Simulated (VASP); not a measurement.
# Co (Fm-3m) in VASP: single point with PBE

Aim: the single point of Co with PBE.

All numbers are computed with VASP 6.6.1; they aren't measurements. Logs are shortened: lines on timing, memory, paths and dates and some standing lists are left out, and cuts for length are marked.

### 1 The cell of the first run

Symmetry: Fm-3m, No. 225, cubic system. Conventional cell: a = 3.559 Å, b = 3.559 Å, c = 3.559 Å, α = 90.00°, β = 90.00°, γ = 90.00°. Within 3.3 Å of Co (site symmetry m-3m) lie 12 Co at 2.52 Å.

This isn't the form of Co at room conditions, which is hcp.

### 2 Single point, PBE

Contents of INCAR:

```
SYSTEM = Co
  PREC = Accurate
  ENCUT = 520
  EDIFF = 1E-6
  ISMEAR = -1
  SIGMA = 0.05
  LREAL = .FALSE.
  LASPH = .TRUE.
  NELM = 60
  ALGO = Normal
  ISIF = 2
  LWAVE = .FALSE.
  LCHARG = .TRUE.
  GGA = PE
  LELF = .TRUE.
  LVHAR = .TRUE.
  NBANDS = 16
  ISYM = 0
```

Contents of KPOINTS:

```
regular mesh
0
G
  14 8 11
  0 0 0
```

Contents of POSCAR:

```
Co
1.0
    0.0000000000     -1.7795000000     -1.7795000000
   -3.5590000000     -1.7795000000     -1.7795000000
    0.0000000000      1.7795000000     -1.7795000000
Co
2
Direct
    0.0000000000      0.0000000000      0.0000000000
    0.0000000000      0.5000000000      0.5000000000
```

Potentials or basis: VASP PAW PBE potentials, release 64 (Co).

Started as:

```bash
> cat potpaw_PBE.64/Co/POTCAR > POTCAR
> mpirun -np 1 vasp_std > vasp.out
```

OUTCAR:

```text
SYSTEM = Co
   PREC = Accurate
   ENCUT = 520
   EDIFF = 1E-6
   ISMEAR = -1
   LREAL = .FALSE.
   LASPH = .TRUE.
   NELM = 60
   ISIF = 2
   GGA = PE
   ISYM = 0

 ion  position               nearest neighbor table
   1  0.000  0.000  0.000-   2 2.52   2 2.52   2 2.52   2 2.52   2 2.52   2 2.52   2 2.52   2 2.52

   2  0.000  0.500  0.500-   1 2.52   1 2.52   1 2.52   1 2.52   1 2.52   1 2.52   1 2.52   1 2.52

IMPORTANT INFORMATION: All symmetrisations will be switched off!
NOSYMM: (Re-)initialisation of all symmetry stuff for point group C_1.

----------------------------------------------------------------------------------------

                                     Primitive cell

  volume of cell :      22.5400

  direct lattice vectors                    reciprocal lattice vectors
     0.000000000 -1.779500000 -1.779500000     0.280977803 -0.280977803 -0.280977803
    -3.559000000 -1.779500000 -1.779500000    -0.280977803  0.000000000  0.000000000
     0.000000000  1.779500000 -1.779500000     0.000000000  0.280977803 -0.280977803

  length of vectors
     2.516593034  4.358866997  2.516593034     0.486667830  0.280977803  0.397362619

  position of ions in fractional coordinates (direct lattice)
     0.000000000  0.000000000  0.000000000
     0.000000000  0.500000000  0.500000000

  ion indices of the primitive-cell ions
   primitive index   ion index
                 1           1
                 2           2

----------------------------------------------------------------------------------------

 KPOINTS: regular mesh

Automatic generation of k-mesh.
 Grid dimensions read from file:
 generate k-points for:   14    8   11

 Generating k-lattice:

  Cartesian coordinates                     Fractional coordinates (reciprocal lattice)
     0.020069843 -0.020069843 -0.020069843     0.071428571  0.000000000  0.000000000
    -0.035122225  0.000000000  0.000000000     0.000000000  0.125000000  0.000000000
     0.000000000  0.025543437 -0.025543437     0.000000000  0.000000000  0.090909091

  Length of vectors
     0.034761988  0.035122225  0.036123874

  Shift w.r.t. Gamma in fractional coordinates (k-lattice)
     0.000000000  0.000000000  0.000000000

 -----------------------------------------------------------------------------
|                                                                             |
|           W    W    AA    RRRRR   N    N  II  N    N   GGGG   !!!           |
|           W    W   A  A   R    R  NN   N  II  NN   N  G    G  !!!           |
|           W    W  A    A  R    R  N N  N  II  N N  N  G       !!!           |
|           W WW W  AAAAAA  RRRRR   N  N N  II  N  N N  G  GGG   !            |
|           WW  WW  A    A  R   R   N   NN  II  N   NN  G    G                |
|           W    W  A    A  R    R  N    N  II  N    N   GGGG   !!!           |
|                                                                             |
|     Your reciprocal lattice and k-lattice belong to different lattice       |
|     classes:                                                                |
|                                                                             |
|        The reciprocal lattice is simple tetragonal,                         |
|        whereas your k-lattice is simple monoclinic.                         |
|                                                                             |
|     Results are often still useful ...                                      |
|                                                                             |
 -----------------------------------------------------------------------------

 WARNING: IBZKPT: internal override: KBLOWUP is changed to .FALSE.
      ... skipping the blow-up phase ...

 Subroutine IBZKPT returns following result:
 ===========================================

 Found    618 irreducible k-points:

 Following reciprocal coordinates:
            Coordinates               Weight
  0.000000  0.000000  0.000000      1.000000
  0.071429  0.000000  0.000000      2.000000
  0.142857  0.000000  0.000000      2.000000
  0.214286  0.000000  0.000000      2.000000
  0.285714  0.000000  0.000000      2.000000
  0.357143  0.000000  0.000000      2.000000
[... 16 lines left out ...]
  0.000000  0.250000  0.000000      2.000000
  0.071429  0.250000  0.000000      2.000000
 [... further k-points ...]
   k-points           NKPTS =    618   k-points in BZ     NKDIM =    618   number of bands    NBANDS=     16
   number of dos      NEDOS =    301   number of ions     NIONS =      2
   total plane-waves  NPLWV =  12800
   dimension x,y,z NGX =    20 NGY =   32 NGZ =   20
   dimension x,y,z NGXF=    40 NGYF=   64 NGZF=   40
   ions per type =               2
   NGX,Y,Z   is equivalent  to a cutoff of  13.21, 12.20, 13.21 a.u.
   NGXF,Y,Z  is equivalent  to a cutoff of  26.42, 24.41, 26.42 a.u.
 SYSTEM =  Co
   PREC   = accura    normal or accurate (medium, high low for compatibility)
   ISTART =      0    job   : 0-new  1-cont  2-samecut
   ICHARG =      2    charge: 1-file 2-atom 10-const
   ISPIN  =      1    spin polarized calculation?
   LNONCOLLINEAR =      F non collinear calculations
   LSORBIT =      F    spin-orbit coupling
   LASPH  =      T    aspherical Exc in radial PAW
   ENCUT  =  520.0 eV  38.22 Ry    6.18 a.u.   4.68  8.10  4.68*2*pi/ulx,y,z
   NELM   =     60;   NELMIN=  2; NELMDL= -5     # of ELM steps
   EDIFF  = 0.1E-05   stopping-criterion for ELM
   LREAL  =      F    real-space projection
   EDIFFG = 0.1E-04   stopping-criterion for IOM
   NSW    =      0    number of steps for IOM
   IBRION =     -1    ionic relax: 0-MD 1-quasi-New 2-CG
   NFREE  =      0    steps in history (QN), initial steepest desc. (CG)
   ISIF   =      2    stress and relaxation
   ISYM   =      0    0-nonsym 1-usesym 2-fastsym
   POTIM  = 0.5000    time-step for ionic-motion
   TEBEG  =    0.0;   TEEND  =   0.0 temperature during run
   PSTRESS=    0.0 pullay stress
   NELECT =      18.0000    total number of electrons
   NUPDOWN=      -1.0000    fix difference up-down
   EMIN   =  10.00;   EMAX   =-10.00  energy-range for DOS
   EFERMI =   0.00;   METHOD = LEGACY
   ISMEAR =    -1;   SIGMA  =   0.05  broadening in eV -4-tet -1-fermi 0-gaus
   EFERMI_NEDOS =   21; number of points for ismear=-14 and -15
   IALGO  =     38    algorithm
   IMIX   =      4    mixing-type and parameters
     AMIX     =   0.40;   BMIX     =  1.00
     AMIX_MAG =   1.60;   BMIX_MAG =  1.00
  volume/ion in A,a.u.               =      11.27        76.05
  Fermi-wavevector in a.u.,A,eV,Ry     =   1.518848  2.870207 31.387274  2.306900
  Thomas-Fermi vector in A             =   2.627914
   LORBIT       =      0    0 simple, 1 ext, 2 COOP (PROOUT), +10 PAW based schemes
   GGA     = PE    functional components
   LHFCALC =     F    Hartree Fock is set to
   AEXX    =    0.0000 exact exchange contribution
   IVDW    =     0    specifies the selected vdW correction
   LEPSILON=     F    determine dielectric tensor
   LRPA    =     F    only Hartree local field effects (RPA)
 non-spin polarized calculation
  energy-cutoff  :      520.00
  volume of cell :       22.54
 maximum number of plane-waves:       625
   NGX =  9   NGY = 17   NGZ =  9

 number of electron      17.9999997 magnetization

 Free energy of the ion-electron system (eV)
  ---------------------------------------------------
  ext. energy  EPLUGINS =         0.00000000
  ---------------------------------------------------
  free energy    TOTEN  =       -13.56915336 eV

  energy without entropy =      -13.52610654  energy(sigma->0) =      -13.54762995

 E-fermi :   9.5363     XC(G=0): -13.1993

 val. band max:        9.5361784764   @ k =   0.2857   0.0000   0.0909
 cond. band min:       9.5373109178   @ k =  -0.0714   0.3750   0.0000
 fundamental gap:      0.0011324414
 Fermi energy:         9.5363471660

 k-point     1 :       0.0000    0.0000    0.0000
  band No.  band energies     occupation
      1       1.0261      2.00000
      2       5.2923      2.00000
      3       5.8948      2.00000
      4       7.8529      2.00000
      5       7.8531      2.00000
      6       7.8544      2.00000
[... 8 lines left out ...]
     15      24.3921      0.00000
     16      29.3718      0.00000

 k-point     2 :       0.0714    0.0000    0.0000
  band No.  band energies     occupation
      1       1.2232      2.00000
      2       5.3719      2.00000
      3       5.9639      2.00000
      4       7.7945      2.00000
      5       7.9009      2.00000
      6       7.9015      2.00000
[... 8 lines left out ...]
     15      24.7034      0.00000
     16      30.0151      0.00000

 k-point     3 :       0.1429    0.0000    0.0000
  band No.  band energies     occupation
      1       1.7990      2.00000
      2       5.5954      2.00000
      3       6.1564      2.00000
      4       7.6446      2.00000
      5       8.0107      2.00000
      6       8.0113      2.00000
[... 8 lines left out ...]
     15      25.5928      0.00000
     16      29.3378      0.00000

 k-point     4 :       0.2143    0.0000    0.0000
  band No.  band energies     occupation
      1       2.6948      2.00000
      2       5.8744      2.00000
      3       6.4412      2.00000
      4       7.4874      2.00000
      5       8.0507      2.00000
      6       8.0795      2.00000
[... 8 lines left out ...]
     15      25.9232      0.00000
     16      26.9563      0.00000
[... 324 lines left out ...]
 k-point    22 :      -0.0714    0.1250    0.0000
  band No.  band energies     occupation
      1       1.6464      2.00000
      2       5.3768      2.00000
      3       6.1025      2.00000
      4       7.6430      2.00000
      5       8.0118      2.00000
      6       8.0171      2.00000
[... 8 lines left out ...]
     15      25.3663      0.00000
     16      30.1620      0.00000

 k-point    23 :       0.0000    0.2500    0.0000
  band No.  band energies     occupation
      1       1.8171      2.00000
      2       5.2510      2.00000
      3       6.1579      2.00000
      4       7.5408      2.00000
      5       8.0973      2.00000
      6       8.0974      2.00000
[... 8 lines left out ...]
     15      25.6363      0.00000
     16      29.5682      0.00000

 k-point    24 :       0.0714    0.2500    0.0000
  band No.  band energies     occupation
      1       1.5627      2.00000
      2       5.3816      2.00000
      3       6.0753      2.00000
      4       7.6739      2.00000
      5       7.9890      2.00000
      6       7.9942      2.00000
[... 8 lines left out ...]
     15      25.2362      0.00000
     16      30.1319      0.00000

 [... further k-points ...]

------------------------ aborting loop because EDIFF is reached ----------------------------------------

  FORCE on cell =-STRESS in cart. coord.  units (eV):
  Direction    XX          YY          ZZ          XY          YZ          ZX
  --------------------------------------------------------------------------------------
  -------------------------------------------------------------------------------------
  Total       -2.6551084     -2.6015694     -2.6015693      0.0009392     -0.0095240      0.0009396
  in kB     -188.7291034   -184.9234649   -184.9234642      0.0667578     -0.6769804      0.0667900
  external PRESSURE =    -186.1920108 kB  Pullay stress =       0.0000000 kB

 VOLUME and BASIS-vectors are now :
 -----------------------------------------------------------------------------
  energy-cutoff  :      520.00
  volume of cell :       22.54
      direct lattice vectors                 reciprocal lattice vectors
     0.000000000 -1.779500000 -1.779500000     0.280977803 -0.280977803 -0.280977803
    -3.559000000 -1.779500000 -1.779500000    -0.280977803  0.000000000  0.000000000
     0.000000000  1.779500000 -1.779500000     0.000000000  0.280977803 -0.280977803

 POSITION                                       TOTAL-FORCE (eV/Angst)
 -----------------------------------------------------------------------------------
      0.00000      0.00000      0.00000        -0.000001      0.000000      0.000000
     -1.77950      0.00000     -1.77950         0.000001     -0.000000     -0.000000
 -----------------------------------------------------------------------------------
    total drift:                                0.000000      0.000000      0.000000

  FREE ENERGIE OF THE ION-ELECTRON SYSTEM (eV)
  ---------------------------------------------------
  free  energy   TOTEN  =       -13.5691533608 eV

  energy  without entropy=      -13.5261065370  energy(sigma->0) =      -13.54762995
```

It took 3.5 min on 1 thread of Intel Xeon Platinum 8259CL at 2.50GHz (Skylake/Cascade Lake), shared host; peak memory 0.29 GiB.

What came out:

```yaml
Free_energy: -13.5692 eV
Pressure: -18.6 GPa
Band_gap_on_the_k_mesh: zero (bands 9 and 10 overlap by 1.24 eV)
```

Levels at points of the mesh, in eV from the Fermi level:
```csv
k point,band 6,band 7,band 8,band 9,band 10,band 11,band 12,band 13
"(0.00, 0.00, 0.00)",-1.68,-0.50,-0.50,0.28,0.49,0.49,2.72,9.86
"(0.50, 0.00, 0.00)",-1.73,-0.01,-0.01,0.29,0.29,0.29,0.29,6.50
"(0.00, 0.50, 0.00)",-1.20,-0.77,-0.77,-0.77,-0.77,-0.12,-0.12,19.32
"(0.50, 0.50, 0.00)",-2.16,-0.99,-0.99,-0.53,-0.53,1.80,1.80,11.91
```

Caveat: the cell stands under tension; the run has no spin polarisation. Spin polarisation is off, so any magnetic state and its effect on volume and gap are missing.
